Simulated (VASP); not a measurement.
A run of VASP 6.6.1:

INCAR

```
PREC = Accurate
ENCUT = 520
EDIFF = 1E-6
ISMEAR = 0
SIGMA = 0.005
LREAL = F
LASPH = T
NELM = 120
ALGO = Normal
ISIF = 2
LWAVE = F
LCHARG = F
GGA = CA
NBANDS = 33
GGA_COMPAT = F
NELMDL = -8
```

KPOINTS

```
regular mesh
0
Gamma
  1 1 1
```

File POSCAR:

```
SF6
1.0
   13.2304057761      0.0000000000      0.0000000000
    0.0000000000     13.7304057761      0.0000000000
    0.0000000000      0.0000000000     14.2304057761
F S
6 1
Direct
    0.6014373800      0.5426186000      0.4477327200
    0.5417379400      0.5501658100      0.5960221300
    0.4029536200      0.4665506900      0.5516899100
    0.5580478700      0.4047381400      0.5238775000
    0.4463359400      0.6044306000      0.4755432500
    0.4626521600      0.4590049800      0.4033973900
    0.5021938200      0.5045850300      0.4997095400
```

Potentials or basis: VASP PAW LDA potentials, release 64 (F, S).

Run with:

```bash
$ cat potpaw_LDA.64/F/POTCAR potpaw_LDA.64/S/POTCAR > POTCAR
$ mpirun -np 1 vasp_gam > vasp.out
```

Hardware: 1 thread of Intel Xeon 8481C, on a shared host.

Task: Estimate the wall time of this run.

Result: Wall time 4.5 min on 1 thread of Intel Xeon 8481C, with other jobs on the host, peak memory 1.2 GiB. Counts: scf iterations 25, k points 1.
